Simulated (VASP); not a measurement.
# Al4VN5 in VASP: further runs

Al4VN5 is run at these levels: PBE; tasks: relaxation of cell and atoms, single point.

Program: VASP 6.6.1. These are calculated values, not measurements. Logs are shortened: lines on timing, memory, paths and dates and some standing lists are left out, and cuts for length are marked.

### 1 The cell of the first run

The typed cell holds 20 atoms: a = 4.642 Å, b = 4.642 Å, c = 7.091 Å, α = 83.74°, β = 70.89°, γ = 70.53°.

### 2 Relaxation of cell and atoms, PBE

INCAR

```
  ALGO = Normal
  EDIFF = 1E-6
  EDIFFG = -0.04
  ENCUT = 600
  GGA = PE
  IBRION = 2
  ISIF = 3
  ISMEAR = 0
  ISYM = 0
  LASPH = True
  LCHARG = False
  LREAL = Auto
  LWAVE = False
  NELM = 60
  NSW = 70
  PREC = Accurate
  SIGMA = 0.1
```

KPOINTS

```
Automatic mesh
0
Gamma
  3 3 2
  0 0 0.5
```

POSCAR

```
Al4VN5
1.0
    1.8951200000      1.8951200000      3.7902400000
   -1.8951200000     -1.8951200000      3.7902400000
    5.6853600000     -3.7902400000      1.8951200000
N Al V
10 8 2
Direct
    0.9552131209      0.7384925500      0.5948980451
    0.8563697524      0.2571188103      0.8033289713
    0.3406365937      0.7544918656      0.8020695119
    0.7466985989      0.7426086281      0.0001011610
    0.1523877957      0.7517760788      0.1937215023
    0.0511779225      0.2569759282      0.4045308610
    0.5564910312      0.7509435896      0.3962056439
    0.4570269268      0.2485843422      0.5966572321
    0.2542355543      0.2470814468      0.0043071983
    0.6516312803      0.2531534021      0.2029346031
    0.0953402800      0.5026506882      0.7990228521
    0.9979960679      0.0002568627      0.9969589392
    0.4043860449      0.0047372007      0.1994882267
    0.3038062824      0.4924015708      0.3989712961
    0.7977829796      0.9978068204      0.3998489744
    0.7080137716      0.4904579963      0.6030843279
    0.5012147888      0.5033426272      0.0009395379
    0.8923722557      0.5018344722      0.1988814990
    0.1975107405      0.9966800144      0.5994216899
    0.5933959672      0.9984081638      0.7972144535
```

Potentials or basis: VASP PAW PBE potentials, release 64 (N, Al, V_sv).

Launch:

```console
$ cat potpaw_PBE.64/N/POTCAR potpaw_PBE.64/Al/POTCAR potpaw_PBE.64/V_sv/POTCAR > POTCAR
$ mpirun -np 1 vasp_std > vasp.out
```

OUTCAR:

```text
EDIFF = 1E-6
   EDIFFG = -0.04
   ENCUT = 600
   GGA = PE
   IBRION = 2
   ISIF = 3
   ISMEAR = 0
   ISYM = 0
   LASPH = True
   LREAL = Auto
   NELM = 60
   NSW = 70
   PREC = Accurate

 ion  position               nearest neighbor table
   1  0.955  0.738  0.595-  16 1.86  14 1.87  11 1.87  15 1.90  19 1.91  20 1.95
   2  0.856  0.257  0.803-  11 1.83  12 1.86  16 1.86  17 1.89  19 1.91  20 1.99
   3  0.341  0.754  0.802-  12 1.85  20 1.87  19 1.88  11 1.89  17 1.91  16 1.95
   4  0.747  0.743  0.000-  17 1.84  18 1.86  11 1.88  13 1.90  12 1.92  20 1.93
   5  0.152  0.752  0.194-  17 1.86  12 1.88  15 1.92  18 1.92  13 1.93  14 1.95
   6  0.051  0.257  0.405-  14 1.84  16 1.85  19 1.88  13 1.92  18 1.94  15 1.95
   7  0.556  0.751  0.396-  18 1.86  15 1.86  13 1.89  19 1.92  14 1.93  16 1.96
   8  0.457  0.249  0.597-  15 1.87  20 1.87  14 1.88  16 1.88  19 1.93  11 1.93
   9  0.254  0.247  0.004-  13 1.85  20 1.90  17 1.90  18 1.91  12 1.92  11 1.95
  10  0.652  0.253  0.203-  18 1.85  14 1.86  15 1.88  13 1.89  17 1.91  12 1.92
  11  0.095  0.503  0.799-   2 1.83   1 1.87   4 1.88   3 1.89   8 1.93   9 1.95  16 2.62  19 2.66
                            17 2.66  12 2.67  20 2.68  18 2.68  12 2.68  14 2.68  20 2.68  19 2.70
  12  0.998  0.000  0.997-   3 1.85   2 1.86   5 1.88  10 1.92   9 1.92   4 1.92  13 2.65  20 2.66
                            19 2.66  11 2.67  17 2.67  11 2.68  17 2.69  18 2.69  18 2.69  15 2.70
  13  0.404  0.005  0.199-   9 1.85  10 1.89   7 1.89   4 1.90   6 1.92   5 1.93  14 2.63  15 2.65
                            12 2.65  18 2.66  17 2.67  19 2.68  17 2.68  20 2.70  18 2.71  15 2.72
  14  0.304  0.492  0.399-   6 1.84  10 1.86   1 1.87   8 1.88   7 1.93   5 1.95  13 2.63  18 2.65
                            15 2.65  17 2.67  16 2.67  19 2.67  11 2.68  19 2.69  15 2.71  18 2.71
  15  0.798  0.998  0.400-   7 1.86   8 1.87  10 1.88   1 1.90   5 1.92   6 1.95  13 2.65  14 2.65
                            20 2.66  18 2.68  19 2.68  16 2.68  19 2.68  18 2.69  12 2.70  16 2.71
  16  0.708  0.490  0.603-   6 1.85   1 1.86   2 1.86   8 1.88   3 1.95   7 1.96  11 2.62  19 2.63
                            20 2.65  17 2.67  20 2.67  14 2.67  15 2.68  15 2.71  18 2.71  11 2.71
  17  0.501  0.503  0.001-   4 1.84   5 1.86   2 1.89   9 1.90  10 1.91   3 1.91  18 2.63  11 2.66
                            20 2.66  16 2.67  13 2.67  14 2.67  12 2.67  13 2.68  12 2.69  11 2.71
  18  0.892  0.502  0.199-  10 1.85   7 1.86   4 1.86   9 1.91   5 1.92   6 1.94  17 2.63  14 2.65
                            13 2.66  15 2.68  11 2.68  12 2.69  12 2.69  15 2.69  13 2.71  16 2.71
  19  0.198  0.997  0.599-   6 1.88   3 1.88   1 1.91   2 1.91   7 1.92   8 1.93  16 2.63  20 2.65
                            11 2.66  12 2.66  14 2.67  15 2.68  13 2.68  15 2.68  14 2.69  20 2.69
  20  0.593  0.998  0.797-   3 1.87   8 1.87   9 1.90   4 1.93   1 1.95   2 1.99  16 2.65  19 2.65
                            12 2.66  17 2.66  15 2.66  16 2.67  11 2.68  11 2.68  19 2.69  13 2.70

IMPORTANT INFORMATION: All symmetrisations will be switched off!
NOSYMM: (Re-)initialisation of all symmetry stuff for point group C_1.

----------------------------------------------------------------------------------------

                                     Primitive cell

  volume of cell :     136.1257

  direct lattice vectors                    reciprocal lattice vectors
     1.895120000  1.895120000  3.790240000     0.079150661  0.184684875  0.131917768
    -1.895120000 -1.895120000  3.790240000    -0.131917768 -0.131917768  0.131917768
     5.685360000 -3.790240000  1.895120000     0.105534214 -0.105534214  0.000000000

  length of vectors
     4.642077001  4.642077001  7.090889747     0.240365612  0.228488276  0.149247917

  position of ions in fractional coordinates (direct lattice)
     0.955213121  0.738492550  0.594898045
     0.856369752  0.257118810  0.803328971
     0.340636594  0.754491866  0.802069512
     0.746698599  0.742608628  0.000101161
     0.152387796  0.751776079  0.193721502
     0.051177923  0.256975928  0.404530861
[... 12 lines left out ...]
     0.197510741  0.996680014  0.599421690
     0.593395967  0.998408164  0.797214453

  ion indices of the primitive-cell ions
   primitive index   ion index
                 1           1
                 2           2
                 3           3
                 4           4
                 5           5
                 6           6
[... 12 lines left out ...]
                19          19
                20          20

----------------------------------------------------------------------------------------

 KPOINTS: Automatic mesh

Automatic generation of k-mesh.
 Grid dimensions read from file:
 generate k-points for:    3    3    2

 Generating k-lattice:

  Cartesian coordinates                     Fractional coordinates (reciprocal lattice)
[... 50 lines left out ...]
   LASPH  =      T    aspherical Exc in radial PAW
   ENCUT  =  600.0 eV  44.10 Ry    6.64 a.u.   9.27  9.27 14.16*2*pi/ulx,y,z
   NELM   =     60;   NELMIN=  2; NELMDL= -5     # of ELM steps
   EDIFF  = 0.1E-05   stopping-criterion for ELM
   LREAL  =      T    real-space projection
   EDIFFG = -.4E-01   stopping-criterion for IOM
   NSW    =     70    number of steps for IOM
   IBRION =      2    ionic relax: 0-MD 1-quasi-New 2-CG
   NFREE  =      1    steps in history (QN), initial steepest desc. (CG)
   ISIF   =      3    stress and relaxation
   ISYM   =      0    0-nonsym 1-usesym 2-fastsym
   POTIM  = 0.5000    time-step for ionic-motion
   TEBEG  =    0.0;   TEEND  =   0.0 temperature during run
   PSTRESS=    0.0 pullay stress
   NELECT =     100.0000    total number of electrons
   NUPDOWN=      -1.0000    fix difference up-down
   EMIN   =  10.00;   EMAX   =-10.00  energy-range for DOS
   EFERMI =   0.00;   METHOD = LEGACY
   ISMEAR =     0;   SIGMA  =   0.10  broadening in eV -4-tet -1-fermi 0-gaus
   EFERMI_NEDOS =   21; number of points for ismear=-14 and -15
   IALGO  =     38    algorithm
   IMIX   =      4    mixing-type and parameters
     AMIX     =   0.40;   BMIX     =  1.00
     AMIX_MAG =   1.60;   BMIX_MAG =  1.00
  volume/ion in A,a.u.               =       6.81        45.93
  Fermi-wavevector in a.u.,A,eV,Ry     =   1.477162  2.791431 29.688014  2.182007
  Thomas-Fermi vector in A             =   2.591600
   LORBIT       =      0    0 simple, 1 ext, 2 COOP (PROOUT), +10 PAW based schemes
   GGA     = PE    functional components
   LHFCALC =     F    Hartree Fock is set to
   AEXX    =    0.0000 exact exchange contribution
   IVDW    =     0    specifies the selected vdW correction
   LEPSILON=     F    determine dielectric tensor
   LRPA    =     F    only Hartree local field effects (RPA)
 conjugate gradient relaxation of ions
 non-spin polarized calculation
 Gauss-broadening in eV      SIGMA  =   0.10
  energy-cutoff  :      600.00
  volume of cell :      136.13
 maximum number of plane-waves:      4550
 NGX is ok and might be reduce to    40
   NGX = 19   NGY = 19   NGZ = 29

--------------------------------------- Ionic step        1  -------------------------------------------

 number of electron     100.0000005 magnetization

 Free energy of the ion-electron system (eV)
  ---------------------------------------------------
  ext. energy  EPLUGINS =         0.00000000
  ---------------------------------------------------
  free energy    TOTEN  =      -144.20793641 eV

  energy without entropy =     -144.16732586  energy(sigma->0) =     -144.18763114

------------------------ aborting loop because EDIFF is reached ----------------------------------------

  FORCE on cell =-STRESS in cart. coord.  units (eV):
  Direction    XX          YY          ZZ          XY          YZ          ZX
  --------------------------------------------------------------------------------------
  -------------------------------------------------------------------------------------
  Total       81.4823329     79.9058900     79.7318193     -0.4018793     -3.6422464     -4.0518724
  in kB      959.0337628    940.4792867    938.4305034     -4.7300540    -42.8686452    -47.6898764
  external PRESSURE =     945.9811843 kB  Pullay stress =       0.0000000 kB
[... 41 lines left out ...]
--------------------------------------- Ionic step        2  -------------------------------------------

 number of electron      99.9999991 magnetization

 E-fermi :   7.1699     XC(G=0): -11.0416

 val. band max:        7.1668346809   @ k =   0.0000  -0.3333   0.2500
 cond. band min:       7.1820696505   @ k =  -0.0000   0.3333   0.2500
 fundamental gap:      0.0152349695
 Fermi energy:         7.1698715068

 k-point     1 :       0.0000    0.0000    0.2500
  band No.  band energies     occupation
      1     -57.9501      2.00000
      2     -57.9271      2.00000
      3     -31.8942      2.00000
      4     -31.8724      2.00000
      5     -31.8123      2.00000
      6     -31.7874      2.00000
[... 668 lines left out ...]
  FREE ENERGIE OF THE ION-ELECTRON SYSTEM (eV)
  ---------------------------------------------------
  free  energy   TOTEN  =      -153.2924065595 eV

  energy  without entropy=     -153.2481507642  energy(sigma->0) =     -153.27027866

[... ionic steps 4 to 29 ...]

--------------------------------------- Ionic step       30  -------------------------------------------

 number of electron      99.9999997 magnetization

------------------------ aborting loop because EDIFF is reached ----------------------------------------
[... 103 lines left out ...]
--------------------------------------- Ionic step       32  -------------------------------------------

 number of electron      99.9999997 magnetization

 Free energy of the ion-electron system (eV)
  ---------------------------------------------------
  ext. energy  EPLUGINS =         0.00000000
  ---------------------------------------------------
  free energy    TOTEN  =      -153.51350886 eV

  energy without entropy =     -153.49069373  energy(sigma->0) =     -153.50210129

 E-fermi :  11.2695     XC(G=0): -12.4563

 val. band max:       11.2600526922   @ k =   0.3333   0.3333   0.2500
 cond. band min:      11.3275928568   @ k =   0.0000  -0.3333   0.2500
 fundamental gap:      0.0675401645
 Fermi energy:        11.2695365686

 k-point     1 :       0.0000    0.0000    0.2500
  band No.  band energies     occupation
      1     -53.7107      2.00000
      2     -53.6506      2.00000
      3     -27.7915      2.00000
      4     -27.7906      2.00000
      5     -27.6448      2.00000
      6     -27.5593      2.00000
[... 612 lines left out ...]
  FREE ENERGIE OF THE ION-ELECTRON SYSTEM (eV)
  ---------------------------------------------------
  free  energy   TOTEN  =      -153.5135088623 eV

  energy  without entropy=     -153.4906937255  energy(sigma->0) =     -153.50210129

 reached required accuracy - stopping structural energy minimisation
```

Run time: 51 min. Hardware: 1 thread of AMD EPYC 7R13 (Zen 3), shared host; peak memory 0.32 GiB.

Results:

```yaml
Free_energy: -153.5135 eV
Relaxed_volume: 8.54 Å³/atom
Relaxed_cell: a = 4.956 Å, b = 5.039 Å, c = 7.679 Å, α = 83.57°, β = 70.71°, γ = 70.70°
Space_group_after_relaxing_to_0.1_Å: P-1 (No. 2)
Energy_gained_by_relaxing: 465.3 meV/atom
Ionic_steps: 32
Pressure_after_relaxing: 0.0 GPa
Largest_force_after_relaxing: 0.023 eV/Å
Band_gap_on_the_k_mesh: zero (bands 50 and 51 overlap by 0.33 eV)
```

Forces on the atoms (eV/Å):
```
N    0.017  0.010 -0.011
N    0.000 -0.001  0.010
N   -0.003  0.008 -0.008
N    0.002 -0.001 -0.004
N   -0.008  0.002  0.001
N   -0.009 -0.003  0.003
N    0.003  0.006  0.003
N    0.011  0.001 -0.005
N    0.001 -0.012  0.003
N   -0.006 -0.014  0.008
Al   0.008 -0.002  0.006
Al  -0.013 -0.012 -0.004
Al  -0.009 -0.009  0.005
Al  -0.002 -0.007 -0.003
Al   0.002  0.014 -0.002
Al   0.010  0.012 -0.005
Al  -0.007  0.001  0.011
Al  -0.007 -0.009  0.004
V    0.003  0.011 -0.007
V    0.005  0.006 -0.004
```

Step by step:
```
step  energy change (eV)  largest force (eV/Å)  pressure (GPa)  volume (Å³)
   1              0.0000                3.7054           94.60       136.13
   2              1.6767                1.1584          -43.00       231.61
   3             -9.0845                0.7107           -4.24       173.50
   4             -9.1211                0.7489           -1.23       171.42
   5             -9.1242                0.7642           -0.05       170.65
   6             -9.2280                0.4813           -0.53       170.95
   7             -9.2289                0.4568           -0.55       170.98
   8             -9.2541                0.1598            0.42       170.40
   9             -9.2544                0.1526            0.55       170.33
  10             -9.2590                0.0711           -0.28       170.87
  11             -9.2590                0.0696           -0.22       170.83
  12             -9.2600                0.0956            0.06       170.65
  13             -9.2602                0.1129            0.23       170.55
  14             -9.2610                0.1406            0.22       170.55
  15             -9.2639                0.2212            0.23       170.56
  16             -9.2707                0.3140            0.24       170.57
  17             -9.2714                0.3953            0.37       170.59
  18             -9.2745                0.2987            0.29       170.58
  19             -9.2748                0.3252            0.30       170.58
  20             -9.2750                0.3276            0.28       170.59
  21             -9.2757                0.3339            0.29       170.60
  22             -9.2762                0.3470            0.28       170.63
  23             -9.2771                0.3370            0.29       170.64
  24             -9.2799                0.3081            0.22       170.67
  25             -9.2848                0.2506            0.10       170.74
  26             -9.2925                0.1937           -0.11       170.87
  27             -9.2991                0.1349           -0.51       171.14
  28             -9.3014                0.1038           -0.26       170.98
  29             -9.3039                0.0787            0.39       170.57
  30             -9.3049                0.0512            0.17       170.70
  31             -9.3054                0.0416           -0.10       170.86
  32             -9.3056                0.0227           -0.03       170.82
```

Final structure:
```
N Al V
1.0
     2.03303    2.00490    4.05047
    -2.05991   -2.08030    4.10150
     6.14655   -4.11751    2.05573
N Al V
10 8 2
Direct
  0.95287 0.73252 0.59087
  0.84805 0.26714 0.80829
  0.34655 0.73985 0.80478
  0.75527 0.75066 0.00129
  0.15301 0.74886 0.19976
  0.04635 0.24808 0.39797
  0.55430 0.74914 0.39615
  0.45445 0.25979 0.59453
  0.24724 0.24957 0.00301
  0.64891 0.24932 0.19951
  0.10266 0.49574 0.80427
  0.00420 0.99843 0.00337
  0.40118 0.99888 0.19960
  0.30233 0.49784 0.39760
  0.79749 0.00027 0.39602
  0.69793 0.50417 0.59493
  0.49908 0.50071 0.00171
  0.90105 0.49901 0.19959
  0.17280 0.99830 0.61749
  0.62797 0.00153 0.78184
```

Caveat: the k points lie up to 0.47 Å⁻¹ apart in the final cell; the volume moved by over 15 % at a fixed basis, so the end points are rough; the run has no spin polarisation. With open d or f shells a metallic result of PBE can be an artefact of self-interaction; +U or a hybrid may open a gap.

### 3 Single point, PBE

This run uses another cell than the first one, of 8.55 Å³/atom.

INCAR

```
SYSTEM = Al4VN5
ALGO = Normal
EDIFF = 1E-7
ENCUT = 520
GGA = PE
ISIF = 2
ISMEAR = 0
ISYM = 0
LASPH = .True.
LCHARG = .False.
LREAL = Auto
LWAVE = .False.
NBANDS = 66
NELM = 100
PREC = Accurate
SIGMA = 0.1
```

KPOINTS

```
k-points
0
Gamma
  5 5 3
  0 0 0
```

POSCAR

```
Al4VN5
1.0
    2.0326882318      2.0324790839      4.0603475925
   -2.0322759292     -2.0322946199      4.0600486467
    6.1954297039     -4.1626090327      2.0303244045
N Al V
10 8 2
Direct
    0.9501500975      0.7491425798      0.6011211562
    0.8458387027      0.2491449930      0.8097642756
    0.3421364891      0.7491585948      0.8171541928
    0.7511709255      0.7491490829      0.9990727876
    0.1491530859      0.7491409555      0.2031829584
    0.0544916193      0.2491336633      0.3924812331
    0.5582132540      0.7491450651      0.3851030026
    0.4501485198      0.2491456461      0.6011359557
    0.2507601133      0.2491656852      0.9999013686
    0.6495475810      0.2491415585      0.2023580913
    0.0913087965      0.4917906060      0.8041827616
    0.6060214100      0.0064487211      0.8041812574
    0.9976636051      0.9995069756      0.0033502086
    0.3998447343      0.9995165601      0.1988922819
    0.2943478383      0.4918049404      0.3980334203
    0.8090432083      0.0064487111      0.3980655009
    0.5005274329      0.4987253922      0.0033255056
    0.9027155350      0.4987343796      0.1988972941
    0.2315054359      0.9676313380      0.6011281166
    0.6688281274      0.5306740308      0.6011230155
```

Potentials or basis: VASP PAW PBE potentials, release 64 (N, Al, V_sv).

Launch:

```console
$ cat potpaw_PBE.64/N/POTCAR potpaw_PBE.64/Al/POTCAR potpaw_PBE.64/V_sv/POTCAR > POTCAR
$ mpirun -np 1 vasp_std > vasp.out
```

Run time: 14 min. Hardware: 1 thread of AMD EPYC 7R13 (Zen 3), shared host; peak memory 0.44 GiB.

The run converged. Its results:

```yaml
Free_energy: -153.5742 eV
Pressure: 0.0 GPa
Largest_force: 0.080 eV/Å
Band_gap_on_the_k_mesh: zero (bands 50 and 51 overlap by 1.04 eV)
```

Forces on the atoms (eV/Å):
```
N    0.001  0.000  0.001
N    0.027 -0.026  0.000
N    0.034 -0.032 -0.001
N    0.005 -0.003  0.001
N   -0.005  0.005 -0.001
N   -0.026  0.026 -0.001
N   -0.035  0.033 -0.002
N    0.000  0.001  0.000
N   -0.006  0.009 -0.001
N    0.006 -0.006  0.000
Al   0.006 -0.007 -0.009
Al   0.005 -0.006  0.007
Al  -0.018 -0.004  0.004
Al  -0.001 -0.014  0.004
Al  -0.004  0.001 -0.007
Al  -0.007  0.006  0.009
Al  -0.001  0.012 -0.003
Al   0.013  0.000 -0.002
V   -0.053 -0.051  0.007
V    0.058  0.055 -0.008
```

Stress tensor (GPa, compression positive):
```
 0.11 -0.05 -0.02
-0.05  0.12 -0.01
-0.02 -0.01 -0.13
```

Levels at points of the mesh, in eV from the Fermi level:
```tsv
k point	band 46	band 47	band 48	band 49	band 50	band 51	band 52	band 53	band 54	band 55
(0.00, 0.00, 0.00)	-1.71	-1.67	-1.50	-0.75	0.48	0.62	0.65	1.03	1.60	2.15
```

Caveat: the run has no spin polarisation. With open d or f shells a metallic result of PBE can be an artefact of self-interaction; +U or a hybrid may open a gap.

The gap in the log of VASP goes by the Fermi energy; the results here count the filled bands.